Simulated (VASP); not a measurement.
Wanted: the native input for a VASP 6.6.1 run.

```yaml
Task: single point
Functional: PBE
Potentials_or_basis: VASP PAW PBE potentials, release 64 (Si, C)
Cutoff: 520 eV
k_mesh: 10 × 10 × 3
Occupations: gaussian, width 0.05 eV
Spin: no spin polarisation
Dipole_correction: no
Further_INCAR_settings: ALGO = Normal; EDIFF = 1e-07; NBANDS = 26
```

The structure of SiC lies in POSCAR:

```
SiC
1.0
   -3.0917664073      0.0000000000      0.0000000000
    1.5458832036     -2.6775482513      0.0000000000
   -3.8645534208      2.2312009578     10.1480423548
Si C
4 4
Direct
   -0.0883296036      1.0883296036      0.9060317656
    0.3283203964      0.6716796036      0.4060317656
    0.2033120631      0.7966879369      0.1560317656
   -0.2133379369      1.2133379369      0.6560317656
    0.5883629370      0.4116370630      0.0939682344
    0.1717129370      0.8282870630      0.5939682344
    0.0467046036      0.9532953964      0.3439682344
   -0.3699453964      1.3699453964      0.8439682344
```

This cell differs from its parent crystal: the part above a cut slid along it.

These files were run (other wordings do the same):

INCAR

```
PREC = Accurate
ENCUT = 520
EDIFF = 1E-7
ISMEAR = 0
SIGMA = 0.05
LREAL = F
LASPH = T
NELM = 100
ALGO = Normal
ISIF = 2
LWAVE = F
LCHARG = F
GGA = PE
NBANDS = 26
```

KPOINTS

```
regular mesh
0
Gamma
  10 10 3
```

Potentials or basis: VASP PAW PBE potentials, release 64 (Si, C).

Launch:

```sh
$ cat potpaw_PBE.64/Si/POTCAR potpaw_PBE.64/C/POTCAR > POTCAR
$ mpirun -np 1 vasp_std > vasp.out
```

It gave:

```json
{"Pressure": "-0.8 GPa", "Largest force": "2.324 eV/Å", "Band gap on the k mesh": "1.73 eV (least direct gap 3.02 eV)"}
```

Caveat: the cell differs from its parent crystal (the part above a cut slid along it); the stress differs along the axes, from -3 to 2 GPa; forces of over 1 eV/Å act on the atoms, so gaps and moduli don't describe the material at rest.

Run time: 88 s on 1 thread of Intel(R) Xeon(R) 6975P-C (Granite Rapids), on a shared host, peak memory 0.28 GiB.
